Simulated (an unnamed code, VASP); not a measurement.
Two plane-wave programs on Sc3Ga2As

```
Sc Ga As
1.0
     4.51242    0.00000    0.00000
    -2.25621    3.90787    0.00000
     0.00000    0.00000   10.97522
Sc Ga As
3 2 1
Direct
  0.00000 0.00000 0.72911
  0.00000 0.00000 0.27089
  0.00000 0.00000 0.00000
  0.33333 0.66667 0.50000
  0.66667 0.33333 0.50000
  0.00000 0.00000 0.50000
```

Alike in both runs: functional PBE; k mesh 6 × 6 × 2; occupations gaussian, width 0.1 eV; no spin polarisation.

The unnamed code relaxed the structure, and its values are those at the end. VASP's run is a single point on that final structure, the one shown.

|  | VASP | unnamed code |
| --- | --- | --- |
| version | VASP 6.6.1 | unnamed code |
| potentials or method | VASP PAW PBE potentials, release 64 (Sc_sv, Ga_d, As) | scalar-relativistic, plane waves, PAW |
| plane-wave cutoff (eV) | 520 | 420 |
| valence electrons in the cell | 64 | 74 |

```tsv
	VASP	unnamed code	unnamed code less VASP
gap on the k mesh at the Fermi level (eV)	none	none	-
pressure (GPa)	0.0	-0.1	-0.10
rms of the force components (eV/Å)	0.013	0.003	-0.0097
```

A gap of «none» marks a metal or a gap that the smearing closes. The functional is the same, so the differences come from potentials, cutoffs and numerics. VASP's potentials hold 64 valence electrons a cell and the unnamed code's 74, so a difference there can come from the potentials and not from the codes.

Run times:

- unnamed code: 110 s of wall time on 1 thread of an Intel Xeon at 2.7 GHz, started by `dft run input.yaml --threads 1 --pin off --max-ram 2560MiB --backend cpu --events-out ev --progress --plain --runs-dir out`.

Each run was timed once on a shared host, so it is rough. The unnamed code's time covers its whole relaxation, of 10 steps. The unnamed code was a development build.
